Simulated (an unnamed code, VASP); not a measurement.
## CaSe in VASP and in the unnamed code

```xyz
2
Lattice="0.0000 3.3000 3.3000 3.3000 0.0000 3.3000 3.3000 3.3000 0.0000" Properties=species:S:1:pos:R:3 pbc="T T T"
Ca    0.0000    0.0000    0.0000
Se    5.2026    4.6974    4.6974
```

Change from the starting cell: all Se atoms moved +0.438 Å, as atom 2 towards its neighbour atom 1 (Ca) at 2.858 Å.

Alike in both runs: task single point; functional LDA; k mesh 6 × 6 × 6; occupations gaussian, width 0.05 eV; no spin polarisation.

|  | VASP | unnamed code |
| --- | --- | --- |
| version | VASP 6.6.1 | unnamed code |
| potentials or method | VASP PAW LDA potentials, release 64 (Ca_sv, Se), cutoff 520 eV | scalar-relativistic, plane waves, PAW |
| valence electrons in the cell | 16 | 26 |

|  | VASP | unnamed code | unnamed code less VASP |
| --- | --- | --- | --- |
| gap on the k mesh at the Fermi level (eV) | 2.54 | 2.53 | -0.012 |
| least direct gap on the mesh (eV) | 2.82 | 2.81 | -0.016 |
| pressure (GPa) | 0.7 | 0.5 | -0.17 |
| traceless stress, the component that is largest in VASP (GPa) | -4.79 | -4.68 | +0.111 |
| rms of the force components (eV/Å) | 1.892 | 1.861 | -0.0316 |

LDA's correlation is that of Perdew and Zunger in VASP and of Perdew and Wang (1992) in the unnamed code. Atom by atom the forces differ by 0.032 eV/Å (rms over components). VASP's potentials hold 16 valence electrons a cell and the unnamed code's 26, so a difference there can come from the potentials and not from the codes.

Cost of the runs:

|  | VASP | unnamed code |
| --- | --- | --- |
| wall time | not given | 2.9 s |
| run on | 1 core | 1 thread |
| processor | Intel Xeon 6975P-C | not recorded |
| launch command | `mpirun -np 1 vasp_std > vasp.out` | `dft run input.yaml --threads 1 --pin off --max-ram 1228MiB --backend cpu --events-out ev --progress --plain --runs-dir out` |

Each time is that of a single run on a host shared with other jobs, which can slow it. A time includes anything else that the run computed. The unnamed code was a development build.
